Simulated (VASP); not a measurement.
The system is KBr.

```xyz
2
Lattice="0.0000 3.6883 3.6883 3.6883 0.0000 3.6883 3.6883 3.6883 0.0000" Properties=species:S:1:pos:R:3 pbc="T T T"
K     0.0000    0.0000    0.0000
Br    1.8441    1.8441    1.8441
```

Base run:

```yaml
Program: VASP 6.6.1
Functional: PBE
Potentials_or_basis: VASP PAW PBE potentials, release 64 (K_sv, Br)
Cutoff: 500 eV
k_mesh: 4 × 4 × 4
Occupations: gaussian, width 0.01 eV
Spin: no spin polarisation
```

Its results: band gap on the k mesh 4.28 eV (least direct gap 4.30 eV); pressure 0.3 GPa.

Task: After a change of settings the same cell gave: band gap on the k mesh 4.84 eV (least direct gap 4.86 eV); pressure 0.0 GPa. Which change was it?
A. functional from PBE to HSE06; cutoff from 500 eV to 400 eV
B. functional from PBE to r2SCAN; cutoff from 500 eV to 550 eV
C. k mesh from 4 × 4 × 4 to 6 × 6 × 6

Result: B.

Caveats: the structure was generated, so it needn't be the stable form of KBr; the PAW data sets were made with another functional, which shifts forces and pressure a little (at least some runs).

Wall time of the runs with 2 atoms in the input: PBE single point (2 runs), 13 to 23 s each; r2SCAN single point, 53 s; HSE06 single point, 6.3 min. They ran on one MPI rank of Intel Xeon Platinum 8375C (Ice Lake). The times give a sense of scale, and aren't a controlled comparison. The hosts were shared with other jobs, which can slow a run.
